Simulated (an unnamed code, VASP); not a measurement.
**Two plane-wave programs on Co**

The input POSCAR:

```
Co
1.0
    0.0000000000      2.4267328772      2.4267328772
    2.4267328772      0.0000000000      2.4267328772
    2.4267328772      2.4267328772      0.0000000000
Co
2
Direct
    0.1250000000      0.1250000000      0.1250000000
    0.8750000000      0.8750000000      0.8750000000
```

Contents of INCAR.step1:

```
PREC     = Accurate       # precision mode
ENCUT    = 520            # plane-wave cutoff, eV
ISMEAR   = -1             # smearing method
SIGMA    = 0.1            # smearing width, eV
LREAL    = False          # projectors in reciprocal space
LASPH    = True           # aspherical terms in the spheres
NELM     = 80             # most SCF steps
NBANDS   = 16             # bands
GGA      = PE             # functional
ALGO     = Normal         # electronic algorithm
EDIFF    = 1E-4           # SCF threshold, eV
LWAVE    = True           # write WAVECAR
LCHARG   = False          # write CHGCAR
```

INCAR.step2

```
PREC     = Accurate       # precision mode
ENCUT    = 520            # plane-wave cutoff, eV
EDIFF    = 1E-6           # SCF threshold, eV
ISMEAR   = -1             # smearing method
SIGMA    = 0.1            # smearing width, eV
LREAL    = False          # projectors in reciprocal space
LASPH    = True           # aspherical terms in the spheres
NELM     = 80             # most SCF steps
ALGO     = Normal         # electronic algorithm
ISIF     = 2              # what is computed and relaxed
LWAVE    = False          # write WAVECAR
LCHARG   = False          # write CHGCAR
METAGGA  = R2SCAN         # meta-GGA
LMIXTAU  = True         
NBANDS   = 16             # bands
ISTART   = 1
```

File KPOINTS:

```
regular mesh
0
Gamma
  13 13 13
```

Input for the unnamed code:

```yaml
crystal:
  lattice:
    - [0.0, 2.4267328772, 2.4267328772]
    - [2.4267328772, 0.0, 2.4267328772]
    - [2.4267328772, 2.4267328772, 0.0]
  atoms:
    - { symbol: Co, position: [0.125, 0.125, 0.125] }
    - { symbol: Co, position: [0.875, 0.875, 0.875] }
hamiltonian:
  xc: r2scan
  pseudopotentials:
    kind: paw
    paw:
      Co: "pseudopotentials/Co.paw"
basis:
  ecutwfc: 500
  fft_grid_basis: typed
kpoints:
  mp_grid: { grid: [13, 13, 13], shift: [0, 0, 0] }
magnetization:
  spin_polarized: false
scf:
  occupations: { method: fermi_dirac, width: 0.1 }
  lower_state_search: "off"
output:
  stress: true
  write_density: true
  write_potential: true
  elf: true
  volumetric_format: npy
```

Alike in both runs: task single point; functional r2SCAN; k mesh 13 × 13 × 13; occupations fermi-dirac, width 0.1 eV; no spin polarisation.

|  | VASP | unnamed code |
| --- | --- | --- |
| version | VASP 6.6.1 | unnamed code |
| potentials or method | VASP PAW PBE potentials, release 64 (Co) | plane waves (500 eV) with PAW, scalar-relativistic |
| plane-wave cutoff (eV) | 520 | 500 |
| valence electrons in the cell | 18 | 34 |

The unnamed code gave:

| Quantity | Value |
| --- | --- |
| pressure (GPa) | -0.1 |

Task: What did VASP give for the same quantities?

Result: Pressure (GPa): -0.4.

VASP's potentials were made for PBE, not for r2SCAN. With one functional, cell and mesh, what is left measures potentials, basis and numerics. VASP's potentials hold 18 valence electrons a cell and the unnamed code's 34, so a difference there can come from the potentials and not from the codes.

Run times:

- unnamed code: 14 s of wall time on 1 thread of an Intel Xeon Platinum 8259CL (Skylake/Cascade Lake), started by `dft run input.yaml --threads 1 --pin off --max-ram 3584MiB --backend cpu --events-out ev --progress --plain --runs-dir out`.

Each run was timed once on a host shared with other jobs, which can slow it. A time includes anything else that the run computed. The unnamed code was a development build. These times show the scale of the cost.
